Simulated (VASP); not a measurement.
# BeZn2TeSe2 (P3m1) in VASP: a series of runs

Runs on BeZn2TeSe2. Level: PBEsol. Tasks: single point.

Program: VASP 6.6.1. These are calculated values, not measurements. Logs are shortened: lines on timing, memory, paths and dates and some standing lists are left out, and cuts for length are marked.

**1. The cell of the first run**

It takes space group P3m1 (No. 156, trigonal). The conventional cell has a = 3.983 Å, b = 3.983 Å, c = 9.788 Å, α = 90.00°, β = 90.00°, γ = 120.00°. Zn (site symmetry 3m) has 1 Se at 2.41 Å and 3 Te at 2.54 Å within 3.2 Å. Within 3.2 Å of Zn (site symmetry 3m) lie 4 Se at 2.44 to 2.45 Å. Within 3.2 Å of Se (site symmetry 3m) lie 4 Zn at 2.41 to 2.44 Å. Se (site symmetry 3m) has 3 Be at 2.38 Å and 1 Zn at 2.45 Å within 3.1 Å. Be (site symmetry 3m) has 3 Se at 2.38 Å and 1 Te at 2.42 Å within 3.1 Å. Te (site symmetry 3m) has 1 Be at 2.42 Å and 3 Zn at 2.54 Å within 3.2 Å.

**2. Single point, PBEsol**

The input, INCAR:

```
SYSTEM = BeZn2TeSe2
PREC     = Accurate       ! precision mode
ENCUT    = 520            ! plane-wave cutoff, eV
EDIFF    = 1E-6           ! SCF threshold, eV
ISMEAR   = -1             ! smearing method
SIGMA    = 0.05           ! smearing width, eV
LREAL    = .FALSE.        ! projectors in reciprocal space
LASPH    = .TRUE.         ! aspherical terms in the spheres
NELM     = 120            ! most SCF steps
ALGO     = Normal         ! electronic algorithm
ISIF     = 2              ! what is computed and relaxed
LWAVE    = .FALSE.        ! write WAVECAR
LCHARG   = .FALSE.        ! write CHGCAR
GGA      = PS             ! functional
NBANDS   = 31             ! bands
GGA_COMPAT= .FALSE.
```

The input, KPOINTS:

```
Automatic mesh
0
G
  6 6 3
  0 0 0
```

The input, POSCAR:

```
BeZn2TeSe2
1.0
    2.8166860000     -2.8166860000      0.0000000000
    0.0000000000      2.8166860000     -2.8166860000
    5.6513591222      5.6513591222      5.6513591222
Zn Se Be Te
2 2 1 1
Direct
    0.0000000000      0.0000000000      0.0110150000
    0.3333330000      0.6666670000      0.3414960000
    0.0000000000      0.0000000000      0.2574710000
    0.3333330000      0.6666670000      0.5912900000
    0.6666670000      0.3333330000      0.6538160000
    0.6666670000      0.3333330000      0.9008630000
```

Potentials or basis: VASP PAW PBE potentials, release 64 (Zn, Se, Be, Te).

Run with:

```
$ cat potpaw_PBE.64/Zn/POTCAR potpaw_PBE.64/Se/POTCAR potpaw_PBE.64/Be/POTCAR potpaw_PBE.64/Te/POTCAR > POTCAR
$ mpirun -np 1 vasp_std > vasp.out
```

OUTCAR:

```text
SYSTEM = BeZn2TeSe2
   PREC = Accurate
   ENCUT = 520
   EDIFF = 1E-6
   ISMEAR = -1
   LREAL = .FALSE.
   LASPH = .TRUE.
   NELM = 120
   ISIF = 2
   GGA = PS

 ion  position               nearest neighbor table
   1  0.000  0.000  0.011-   3 2.41   6 2.54   6 2.54   6 2.54
   2  0.333  0.667  0.341-   3 2.44   3 2.44   3 2.44   4 2.45
   3  0.000  0.000  0.257-   1 2.41   2 2.44   2 2.44   2 2.44
   4  0.333  0.667  0.591-   5 2.38   5 2.38   5 2.38   2 2.45
   5  0.667  0.333  0.654-   4 2.38   4 2.38   4 2.38   6 2.42
   6  0.667  0.333  0.901-   5 2.42   1 2.54   1 2.54   1 2.54

  LATTYP: Found a hexagonal cell.
 ALAT       =     3.9833955421
 C/A-ratio  =     2.4573108615

  Lattice vectors:

 A1 = (   2.8166860000,  -2.8166860000,   0.0000000000)
 A2 = (   0.0000000000,   2.8166860000,  -2.8166860000)
 A3 = (   5.6513591222,   5.6513591222,   5.6513591222)

Analysis of symmetry for initial positions (statically):
=====================================================================
 Subroutine PRICEL returns:
 Original cell was already a primitive cell.

 Routine SETGRP: Setting up the symmetry group for a
 hexagonal supercell.

 Subroutine GETGRP returns: Found  6 space group operations
 (whereof  6 operations were pure point group operations)
 out of a pool of 24 trial point group operations.

The static configuration has the point symmetry C_3v.

Analysis of symmetry for dynamics (positions and initial velocities):
=====================================================================
 Subroutine PRICEL returns:
 Original cell was already a primitive cell.

 Routine SETGRP: Setting up the symmetry group for a
 hexagonal supercell.

 Subroutine GETGRP returns: Found  6 space group operations
 (whereof  6 operations were pure point group operations)
 out of a pool of 24 trial point group operations.

The dynamic configuration has the point symmetry C_3v.

 Subroutine INISYM returns: Found  6 space group operations
 (whereof  6 operations are pure point group operations),
 and found     1 'primitive' translations

----------------------------------------------------------------------------------------

                                     Primitive cell

  volume of cell :     134.5089

  direct lattice vectors                    reciprocal lattice vectors
     2.816686000 -2.816686000  0.000000000     0.236684766 -0.118342383 -0.118342383
     0.000000000  2.816686000 -2.816686000     0.118342383  0.118342383 -0.236684766
     5.651359122  5.651359122  5.651359122     0.058982862  0.058982862  0.058982862

  length of vectors
     3.983395542  3.983395542  9.788441131     0.289878453  0.289878453  0.102161313

  position of ions in fractional coordinates (direct lattice)
     0.000000000  0.000000000  0.011015000
     0.333333000  0.666667000  0.341496000
     0.000000000  0.000000000  0.257471000
     0.333333000  0.666667000  0.591290000
     0.666667000  0.333333000  0.653816000
     0.666667000  0.333333000  0.900863000

  ion indices of the primitive-cell ions
   primitive index   ion index
                 1           1
                 2           2
                 3           3
                 4           4
                 5           5
                 6           6

----------------------------------------------------------------------------------------

 KPOINTS: Automatic mesh

Automatic generation of k-mesh.
 Grid dimensions read from file:
 generate k-points for:    6    6    3

 Generating k-lattice:

  Cartesian coordinates                     Fractional coordinates (reciprocal lattice)
     0.039447461 -0.019723730 -0.019723730     0.166666667  0.000000000  0.000000000
     0.019723730  0.019723730 -0.039447461     0.000000000  0.166666667  0.000000000
     0.019660954  0.019660954  0.019660954     0.000000000  0.000000000  0.333333333

  Length of vectors
     0.048313076  0.048313076  0.034053771

  Shift w.r.t. Gamma in fractional coordinates (k-lattice)
     0.000000000  0.000000000  0.000000000

 Subroutine IBZKPT returns following result:
 ===========================================

 Found     17 irreducible k-points:

 Following reciprocal coordinates:
            Coordinates               Weight
  0.000000  0.000000  0.000000      1.000000
  0.166667  0.000000  0.000000      6.000000
  0.333333  0.000000  0.000000      6.000000
  0.500000  0.000000  0.000000      3.000000
  0.166667  0.166667  0.000000      6.000000
  0.333333  0.166667  0.000000     12.000000
[... 9 lines left out ...]
 -0.166667  0.500000  0.333333     12.000000
  0.333333  0.333333  0.333333      4.000000
   k-points           NKPTS =     17   k-points in BZ     NKDIM =     17   number of bands    NBANDS=     31
   number of dos      NEDOS =    301   number of ions     NIONS =      6
   total plane-waves  NPLWV =  72000
   dimension x,y,z NGX =    30 NGY =   30 NGZ =   80
   dimension x,y,z NGXF=    60 NGYF=   60 NGZF=  160
   ions per type =               2   2   1   1
   NGX,Y,Z   is equivalent  to a cutoff of  12.52, 12.52, 13.59 a.u.
   NGXF,Y,Z  is equivalent  to a cutoff of  25.04, 25.04, 27.17 a.u.
 SYSTEM =  BeZn2TeSe2
   PREC   = accura    normal or accurate (medium, high low for compatibility)
   ISTART =      0    job   : 0-new  1-cont  2-samecut
   ICHARG =      2    charge: 1-file 2-atom 10-const
   ISPIN  =      1    spin polarized calculation?
   LNONCOLLINEAR =      F non collinear calculations
   LSORBIT =      F    spin-orbit coupling
   LASPH  =      T    aspherical Exc in radial PAW
   ENCUT  =  520.0 eV  38.22 Ry    6.18 a.u.   7.41  7.41 18.20*2*pi/ulx,y,z
   NELM   =    120;   NELMIN=  2; NELMDL= -5     # of ELM steps
   EDIFF  = 0.1E-05   stopping-criterion for ELM
   LREAL  =      F    real-space projection
   EDIFFG = 0.1E-04   stopping-criterion for IOM
   NSW    =      0    number of steps for IOM
   IBRION =     -1    ionic relax: 0-MD 1-quasi-New 2-CG
   NFREE  =      0    steps in history (QN), initial steepest desc. (CG)
   ISIF   =      2    stress and relaxation
   ISYM   =      2    0-nonsym 1-usesym 2-fastsym
   POTIM  = 0.5000    time-step for ionic-motion
   TEBEG  =    0.0;   TEEND  =   0.0 temperature during run
   PSTRESS=    0.0 pullay stress
   NELECT =      44.0000    total number of electrons
   NUPDOWN=      -1.0000    fix difference up-down
   EMIN   =  10.00;   EMAX   =-10.00  energy-range for DOS
   EFERMI =   0.00;   METHOD = LEGACY
   ISMEAR =    -1;   SIGMA  =   0.05  broadening in eV -4-tet -1-fermi 0-gaus
   EFERMI_NEDOS =   21; number of points for ismear=-14 and -15
   IALGO  =     38    algorithm
   IMIX   =      4    mixing-type and parameters
     AMIX     =   0.40;   BMIX     =  1.00
     AMIX_MAG =   1.60;   BMIX_MAG =  1.00
  volume/ion in A,a.u.               =      22.42       151.29
  Fermi-wavevector in a.u.,A,eV,Ry     =   1.127999  2.131609 17.311804  1.272382
  Thomas-Fermi vector in A             =   2.264687
   LORBIT       =      0    0 simple, 1 ext, 2 COOP (PROOUT), +10 PAW based schemes
   GGA     = PS    functional components
   LHFCALC =     F    Hartree Fock is set to
   AEXX    =    0.0000 exact exchange contribution
   IVDW    =     0    specifies the selected vdW correction
   LEPSILON=     F    determine dielectric tensor
   LRPA    =     F    only Hartree local field effects (RPA)
 non-spin polarized calculation
  energy-cutoff  :      520.00
  volume of cell :      134.51
 maximum number of plane-waves:      3679
 NGX is ok and might be reduce to    30

 number of electron      43.9999994 magnetization

 Free energy of the ion-electron system (eV)
  ---------------------------------------------------
  ext. energy  EPLUGINS =         0.00000000
  ---------------------------------------------------
  free energy    TOTEN  =       -21.49735854 eV

  energy without entropy =      -21.49735602  energy(sigma->0) =      -21.49735728

 E-fermi :   3.9783     XC(G=0):  -9.4609

 val. band max:        3.4631009385   @ k =   0.0000   0.0000   0.0000
 cond. band min:       4.4275881759   @ k =   0.0000   0.0000   0.0000
 fundamental gap:      0.9644872374
 Fermi energy:         3.9783283368

 k-point     1 :       0.0000    0.0000    0.0000
  band No.  band energies     occupation
      1     -10.6518      2.00000
      2     -10.1636      2.00000
      3      -8.6538      2.00000
      4      -4.0043      2.00000
      5      -4.0043      2.00000
      6      -3.9816      2.00000
[... 23 lines left out ...]
     30       8.5545      0.00000
     31       8.9941      0.00000

 k-point     2 :       0.1667    0.0000    0.0000
  band No.  band energies     occupation
      1     -10.5001      2.00000
      2     -10.0565      2.00000
      3      -8.4584      2.00000
      4      -4.0044      2.00000
      5      -3.9725      2.00000
      6      -3.9511      2.00000
[... 23 lines left out ...]
     30       8.9413      0.00000
     31       9.1774      0.00000

 k-point     3 :       0.3333    0.0000    0.0000
  band No.  band energies     occupation
      1     -10.1491      2.00000
      2      -9.8366      2.00000
      3      -8.0044      2.00000
      4      -3.9923      2.00000
      5      -3.9167      2.00000
      6      -3.8550      2.00000
[... 23 lines left out ...]
     30       9.2604      0.00000
     31       9.7990      0.00000

 k-point     4 :       0.5000    0.0000    0.0000
  band No.  band energies     occupation
      1      -9.9298      2.00000
      2      -9.7373      2.00000
      3      -7.7331      2.00000
      4      -3.9770      2.00000
      5      -3.8959      2.00000
      6      -3.8281      2.00000
[... 397 lines left out ...]
     30       9.4652      0.00000
     31       9.7518      0.00000

 k-point    16 :      -0.1667    0.5000    0.3333
  band No.  band energies     occupation
      1      -9.9374      2.00000
      2      -9.7355      2.00000
      3      -7.7432      2.00000
      4      -3.9507      2.00000
      5      -3.8947      2.00000
      6      -3.8323      2.00000
[... 23 lines left out ...]
     30       9.2744      0.00000
     31       9.8436      0.00000

 k-point    17 :       0.3333    0.3333    0.3333
  band No.  band energies     occupation
      1      -9.8207      2.00000
      2      -9.6902      2.00000
      3      -7.6054      2.00000
      4      -3.9234      2.00000
      5      -3.8705      2.00000
      6      -3.8479      2.00000
[... 23 lines left out ...]
     30       9.3998      0.00000
     31      10.1378      0.00000

------------------------ aborting loop because EDIFF is reached ----------------------------------------

  FORCE on cell =-STRESS in cart. coord.  units (eV):
  Direction    XX          YY          ZZ          XY          YZ          ZX
  --------------------------------------------------------------------------------------
  -------------------------------------------------------------------------------------
  Total        0.1002334      0.1002334      0.1002334      0.0647616      0.0647616      0.0647616
  in kB        1.1939114      1.1939114      1.1939114      0.7713957      0.7713957      0.7713957
  external PRESSURE =       1.1939114 kB  Pullay stress =       0.0000000 kB

 VOLUME and BASIS-vectors are now :
 -----------------------------------------------------------------------------
  energy-cutoff  :      520.00
  volume of cell :      134.51
      direct lattice vectors                 reciprocal lattice vectors
     2.816686000 -2.816686000  0.000000000     0.236684766 -0.118342383 -0.118342383
     0.000000000  2.816686000 -2.816686000     0.118342383  0.118342383 -0.236684766
     5.651359122  5.651359122  5.651359122     0.058982862  0.058982862  0.058982862

 POSITION                                       TOTAL-FORCE (eV/Angst)
 -----------------------------------------------------------------------------------
      0.06225      0.06225      0.06225        -0.002792     -0.002792     -0.002792
      2.86881      2.86881      0.05212         0.000322      0.000322      0.000322
      1.45506      1.45506      1.45506         0.001908      0.001908      0.001908
      4.28049      4.28049      1.46380         0.006884      0.006884      0.006884
      5.57274      2.75605      2.75605        -0.009311     -0.009311     -0.009311
      6.96889      4.15220      4.15221         0.002989      0.002989      0.002989
 -----------------------------------------------------------------------------------
    total drift:                               -0.000945     -0.002186     -0.000944

  FREE ENERGIE OF THE ION-ELECTRON SYSTEM (eV)
  ---------------------------------------------------
  free  energy   TOTEN  =       -21.4973585391 eV

  energy  without entropy=      -21.4973560237  energy(sigma->0) =      -21.49735728
```

Wall time 1.8 min (1 thread of Intel Xeon 8481C, shared host); peak memory 0.3 GiB.

Results:

* Free energy: -21.4974 eV
* Pressure: 0.1 GPa
* Largest force: 0.016 eV/Å
* Band gap on the k mesh: 0.96 eV

Forces in eV/Å, atoms in the order of the input:
```
Zn  -0.003 -0.003 -0.003
Zn   0.000  0.000  0.000
Se   0.002  0.002  0.002
Se   0.007  0.007  0.007
Be  -0.009 -0.009 -0.009
Te   0.003  0.003  0.003
```

Levels at points of the mesh, in eV from the valence-band top:
```tsv
k point	band 18	band 19	band 20	band 21	band 22	band 23	band 24	band 25	band 26	band 27
(0.00, 0.00, 0.00)	-1.40	-1.40	-0.83	0.00	0.00	0.96	1.69	3.00	3.75	3.75
(0.50, 0.00, 0.00)	-3.12	-2.91	-2.79	-2.42	-1.39	1.54	2.31	2.77	3.11	4.35
```

Caveat: the PAW data sets were made with another functional, which shifts forces and pressure a little; spin-orbit coupling is left out, which moves the levels of the heavy elements.

[end of part 1 of 2]
